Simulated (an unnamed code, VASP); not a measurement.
# CsCl: VASP beside the unnamed code

The input INCAR:

```
SYSTEM = CsCl
PREC = Accurate ; ENCUT = 500
EDIFF = 1E-6 ; ISMEAR = 0
SIGMA = 0.1 ; LREAL = .False.
LASPH = .True. ; NELM = 120
ALGO = Normal ; ISIF = 2
LWAVE = .False. ; LCHARG = .False.
GGA = PE ; NBANDS = 15
GGA_COMPAT = .False.
```

File KPOINTS:

```
regular mesh
0
Gamma
  4 4 4
  0 0 0
```

POSCAR

```
CsCl
1.0
    4.1807826441      0.0000000000      0.0000000000
    0.0000000000      4.1807826441      0.0000000000
    0.0000000000      0.0000000000      4.1807826441
Cs Cl
1 1
Direct
    0.0000000000      0.0000000000      0.0000000000
    0.5000000000      0.5000000000      0.5000000000
```

Input for the unnamed code:

```yaml
crystal:
  lattice:
    - [4.1807826441, 0.0, 0.0]
    - [0.0, 4.1807826441, 0.0]
    - [0.0, 0.0, 4.1807826441]
  atoms:
    - { symbol: Cs, position: [0.0, 0.0, 0.0] }
    - { symbol: Cl, position: [0.5, 0.5, 0.5] }
basis:
  ecutwfc: 420
kpoints:
  mp_grid: { grid: [4, 4, 4] }
hamiltonian:
  xc: pbe
scf:
  occupations: { method: gaussian, width: 0.1 }
output:
  forces: true
  stress: true
  eigenvalues: true
```

Alike in both runs: task single point; functional PBE; k mesh 4 × 4 × 4; occupations gaussian, width 0.1 eV; no spin polarisation.

```csv
,VASP,unnamed code
version,VASP 6.6.1,unnamed code
potentials or method,"VASP PAW PBE potentials, release 64 (Cs_sv, Cl)","scalar-relativistic, plane waves, PAW"
plane-wave cutoff (eV),500,420
valence electrons in the cell,16,16
```

|  | VASP | unnamed code | unnamed code less VASP |
| --- | --- | --- | --- |
| gap on the k mesh at the Fermi level (eV) | 5.07 | 5.08 | +0.010 |
| least direct gap on the mesh (eV) | 5.07 | 5.08 | +0.010 |
| pressure (GPa) | 0.3 | 0.3 | -0.01 |

Neither program's run includes spin-orbit coupling.

Cost of the runs:

|  | VASP | unnamed code |
| --- | --- | --- |
| wall time | not given | 3.4 s |
| run on | 1 core | 1 thread |
| processor | Intel Xeon 8259CL | not recorded |
| launch command | `mpirun -np 1 vasp_std > vasp.out` | `dft run input.yaml --threads 1 --pin off --max-ram 1331MiB --backend cpu --events-out ev --progress --plain --runs-dir out` |

Each run was timed once on a host shared with other jobs, which can slow it. A run may also have computed things that aren't shown. The unnamed code was a development build.
